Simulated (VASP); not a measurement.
The system is TePb.

```xyz
2
Lattice="0.0000 3.2352 3.2712 3.2352 0.0000 3.2712 3.2352 3.2352 0.0000" Properties=species:S:1:pos:R:3 pbc="T T T"
Pb    0.0000    0.0000    0.0000
Te    3.2352    3.2352    3.2712
```

This cell differs from its parent crystal: epitaxial xy strain -1.0%.

Base run:

- Program: VASP 6.6.1
- Functional: r2SCAN
- Potentials or basis: VASP PAW PBE potentials, release 64 (Pb_d, Te)
- Cutoff: 550 eV
- k mesh: 8 × 8 × 8
- Occupations: gaussian, width 0.01 eV
- Spin: no spin polarisation

Its results: band gap on the k mesh 1.05 eV; pressure 0.8 GPa.

The run is repeated on the same cell with these changes: functional from r2SCAN to PBE; cutoff from 550 eV to 500 eV; k mesh from 8 × 8 × 8 to 4 × 4 × 4. What comes out?

Band gap on the k mesh 0.76 eV; pressure 1.4 GPa.

Several settings changed at once.

Caveats: the structure was generated, so it needn't be the stable form of TePb; spin-orbit coupling is left out, which moves the levels of the heavy elements; the PAW data sets were made with another functional, which shifts forces and pressure a little (at least some runs).

A k mesh can miss the band edges.

Wall-clock times with 2 atoms in the input: PBE single point, 16 s; r2SCAN single point, 3.8 min. They ran on one MPI rank of Intel Xeon 8259CL. Launch command: `mpirun -np 1 vasp_std > vasp.out`. Each time covers all that its run computed. The hosts were shared, so the times are rough.
